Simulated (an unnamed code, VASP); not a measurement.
One calculation of Be, two programs

```
Be
1.0
     2.28580    0.00000    0.00000
    -1.14290    1.97956    0.00000
     0.00000    0.00000    3.58430
Be
2
Direct
  0.33333 0.66667 0.25000
  0.66667 0.33333 0.75000
```

Alike in both runs: task relaxation of cell and atoms; functional PBE; dispersion D3(BJ); k mesh 9 × 9 × 6; occupations gaussian, width 0.1 eV; no spin polarisation.

|  | VASP | unnamed code |
| --- | --- | --- |
| version | VASP 6.6.1 | unnamed code |
| potentials or method | VASP PAW PBE potentials, release 64 (Be) | scalar-relativistic, plane waves, PAW |
| plane-wave cutoff (eV) | 600 | 420 |
| valence electrons in the cell | 4 | 4 |

```tsv
	VASP	unnamed code	unnamed code less VASP
gap on the k mesh at the Fermi level, each at its own relaxed structure (eV)	none	none	-
relaxed volume (Å³/atom)	7.46	7.44	-0.020
relaxed length of the cell vector where the two differ most in proportion (Å)	2.228	2.224	-0.0042
```

A gap of «none» marks a metal or a gap that the smearing closes.

Run times:

|  | VASP | unnamed code |
| --- | --- | --- |
| wall time | not given | 1.3 s |
| run on | 1 core | 2 threads |
| processor | Intel Xeon Platinum 8375C (Ice Lake) | Intel Xeon Platinum 8375C (Ice Lake) |
| launch command | `mpirun -np 1 vasp_std > vasp.out` | `dft run input.yaml --threads 2 --pin off --max-ram 5120MiB --backend cpu --events-out ev --progress --plain --runs-dir out` |

Each run was timed once on a host shared with other jobs, which can slow it. The unnamed code's time covers its whole relaxation, of 5 steps. The unnamed code was a development build. These times show the scale of the cost.
